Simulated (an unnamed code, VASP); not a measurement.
# Be3ZnTe4 in VASP and in the unnamed code

```
Be Zn Te
1.0
    -2.79492    2.79492    5.58983
     2.79492   -2.79492    5.58983
     2.79492    2.79492   -5.58983
Be Zn Te
3 1 4
Cartesian
  0.0000 2.7949 2.7949
  2.7949 0.0000 2.7949
  0.0000 0.0000 0.0000
  0.0000 0.0000 5.5898
  0.0000 2.7949 0.0000
  2.7949 0.0000 0.0000
  0.0000 0.0000 2.7949
  0.0000 0.0000 8.3847
```

Alike in both runs: task relaxation of cell and atoms; functional PBE; k mesh 4 × 4 × 4; occupations gaussian, width 0.1 eV; no spin polarisation.

|  | VASP | unnamed code |
| --- | --- | --- |
| version | VASP 6.6.1 | unnamed code |
| potentials or method | VASP PAW PBE potentials, release 64 (Be, Zn, Te), cutoff 600 eV | scalar-relativistic, plane waves, PAW |
| valence electrons in the cell | 42 | 82 |

|  | VASP | unnamed code | unnamed code less VASP |
| --- | --- | --- | --- |
| gap on the k mesh at the Fermi level, each at its own relaxed structure (eV) | none | none | - |
| relaxed volume (Å³/atom) | 20.61 | 20.59 | -0.015 |
| relaxed cell length with the largest relative difference (Å) | 6.701 | 6.701 | -0.0006 |

A gap of «none» marks a metal or a gap that the smearing closes. VASP's potentials hold 42 valence electrons a cell and the unnamed code's 82, so a difference there can come from the potentials and not from the codes.

The k mesh is coarse, so the values compare programs but aren't converged. Spin-orbit coupling is off throughout.

Run times:

|  | VASP | unnamed code |
| --- | --- | --- |
| wall time | not given | 53 s |
| run on | 1 core | 1 thread |
| processor | Intel Xeon 8259CL | Arm Neoverse V1 |
| launch command | `mpirun -np 1 vasp_std > vasp.out` | `dft run input.yaml --threads 1 --pin off --max-ram 2560MiB --backend cpu --events-out ev --progress --plain --runs-dir out` |

Each run was timed once on a host shared with other jobs, which can slow it. The unnamed code's time covers its whole relaxation, of 5 steps. The unnamed code was a development build. These times show the scale of the cost.
